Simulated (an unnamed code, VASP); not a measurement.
## Li2B3: VASP beside the unnamed code

```
Li B
1.0
     3.40163    0.00000    0.00000
    -1.70081    2.94590    0.00000
     0.00000    0.00000    7.88797
Li B
4 6
Direct
  0.00000 0.00000 0.44038
  0.00000 0.00000 0.94038
  0.33333 0.66667 0.80883
  0.66667 0.33333 0.30883
  0.00000 0.00000 0.19015
  0.00000 0.00000 0.69015
  0.33333 0.66667 0.53974
  0.66667 0.33333 0.03974
  0.33333 0.66667 0.31907
  0.66667 0.33333 0.81907
```

Alike in both runs: functional PBE; k mesh 4 × 4 × 3; occupations gaussian, width 0.2 eV; no spin polarisation.

The unnamed code relaxed the structure, and its values are those at the end. VASP's run is a single point on that final structure, the one shown.

```csv
,VASP,unnamed code
version,VASP 6.6.1,unnamed code
potentials or method,"VASP PAW PBE potentials, release 64 (Li_sv, B)","scalar-relativistic, plane waves, PAW"
plane-wave cutoff (eV),750,420
valence electrons in the cell,30,30
```

```csv
,VASP,unnamed code,unnamed code less VASP
gap on the k mesh at the Fermi level (eV),none,none,-
pressure (GPa),0.4,0.1,-0.26
rms of the force components (eV/Å),0.016,0.019,+0.0025
```

A gap of «none» marks a metal or a gap that the smearing closes.

The k mesh is coarse, so the values compare programs but aren't converged.

Run times:

|  | VASP | unnamed code |
| --- | --- | --- |
| wall time | not given | 38 s |
| run on | 1 core | 1 thread |
| processor | AMD EPYC 7R13 | Arm Neoverse V1 |
| launch command | `mpirun -np 1 vasp_std > vasp.out` | `dft run input.yaml --threads 1 --pin off --max-ram 2560MiB --backend cpu --events-out ev --progress --plain --runs-dir out` |

Each time is that of a single run on a shared host, so it is rough. The unnamed code's time covers its whole relaxation, of 15 steps. The unnamed code was a development build.
